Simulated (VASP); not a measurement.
Wanted: the native input for a VASP 6.6.1 run.

```yaml
Task: single point
Functional: HSE06
Potentials_or_basis: VASP PAW PBE potentials, release 64 (In_d, P)
Cutoff: 520 eV
k_mesh: 6 × 6 × 6
Occupations: gaussian, width 0.01 eV
Spin: no spin polarisation
Dipole_correction: no
Grid_for_exact_exchange_PRECFOCK: Normal
Further_INCAR_settings: ALGO = Normal; EDIFF = 1e-06; NBANDS = 16
Share_of_exact_exchange: 0.25
Screening_parameter: 0.2079 1/Å
```

The system is InP.

```
In P
1.0
     0.00000    2.95379    2.95379
     2.95379    0.00000    2.95379
     2.95379    2.95379    0.00000
In P
1 1
Cartesian
  0.0000 0.0000 0.0000
  1.4769 1.4769 1.4769
```

One way to write it, as run:

POSCAR

```
InP
1.0
    0.0000000000      2.9537876392      2.9537876392
    2.9537876392      0.0000000000      2.9537876392
    2.9537876392      2.9537876392      0.0000000000
In P
1 1
Direct
    0.0000000000      0.0000000000      0.0000000000
    0.2500000000      0.2500000000      0.2500000000
```

INCAR.step1

```
SYSTEM = InP
PREC = Accurate
ENCUT = 520
EDIFF = 1E-5
ISMEAR = 0
SIGMA = 0.01
LREAL = .False.
LASPH = .True.
NELM = 60
ALGO = Normal
ISIF = 2
LWAVE = .True.
NBANDS = 16
GGA = PE
KPAR = 2
```

INCAR.step2

```
SYSTEM = InP
PREC = Accurate
ENCUT = 520
EDIFF = 1E-6
ISMEAR = 0
SIGMA = 0.01
LREAL = .False.
LASPH = .True.
NELM = 60
ALGO = Normal
ISIF = 2
LWAVE = .False.
LCHARG = .True.
GGA = PE
LHFCALC = .True.
HFSCREEN = 0.2079
PRECFOCK = Normal
LVHAR = .True.
NBANDS = 16
ISTART = 1
KPAR = 2
```

KPOINTS

```
regular mesh
0
Gamma
  6 6 6
  0 0 0
```

Potentials or basis: VASP PAW PBE potentials, release 64 (In_d, P).

Run with:

```console
$ cat potpaw_PBE.64/In_d/POTCAR potpaw_PBE.64/P/POTCAR > POTCAR
$ cp INCAR.step1 INCAR
$ mpirun -np 2 vasp_std > vasp.out
$ cp INCAR.step2 INCAR
$ mpirun -np 2 vasp_std > vasp.out
```

Results of the run:

The pressure is -0.4 GPa and the band gap on the k mesh is 1.35 eV.

Caveat: the PAW data sets were made with another functional, which shifts forces and pressure a little; spin-orbit coupling is left out, which moves the levels of the heavy elements.

Wall time 9.6 min on 2 MPI ranks on Intel(R) Xeon(R) 6975P-C (Granite Rapids), with other jobs on the host, peak memory 0.28 GiB a rank.
